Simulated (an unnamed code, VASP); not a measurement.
# GaAs: VASP beside the unnamed code

```
Ga As
1.0
     2.69904    0.00000    0.00000
     0.00000    5.44935    0.00000
     0.00000    0.00000    3.05312
Ga As
1 1
Direct
  0.00000 0.50000 0.82477
  0.00000 0.00000 0.82523
```

Change from the starting cell: strain +0.1125 x Voigt [0, 0, 1, 0, 0, 0], atoms carried along.

Alike in both runs: task single point; functional PBE; k mesh 22 × 12 × 22; occupations gaussian, width 0.15 eV; no spin polarisation.

```csv
,VASP,unnamed code
version,VASP 6.6.1,unnamed code
potentials or method,"VASP PAW PBE potentials, release 64 (Ga_d, As), cutoff 520 eV","scalar-relativistic, plane waves, PAW"
valence electrons in the cell,18,28
```

|  | VASP | unnamed code | unnamed code less VASP |
| --- | --- | --- | --- |
| gap on the k mesh at the Fermi level (eV) | none | none | - |
| pressure (GPa) | -4.1 | -4.1 | -0.08 |
| traceless stress, the component that is largest in VASP (GPa) | -4.52 | -4.46 | +0.060 |

A gap of «none» marks a metal or a gap that the smearing closes. The functional is the same, so the differences come from potentials, cutoffs and numerics. VASP's potentials hold 18 valence electrons a cell and the unnamed code's 28, so a difference there can come from the potentials and not from the codes.

Time and hardware:

- unnamed code: 18 s of wall time on 1 thread of an AMD EPYC 9R45 (Zen 5), started by `dft run input.yaml --threads 1 --pin off --max-ram 2560MiB --backend cpu --events-out ev --progress --plain --runs-dir out`.

Each run was timed once on a host shared with other jobs, which can slow it. A run may also have computed things that aren't shown. The unnamed code was a development build.
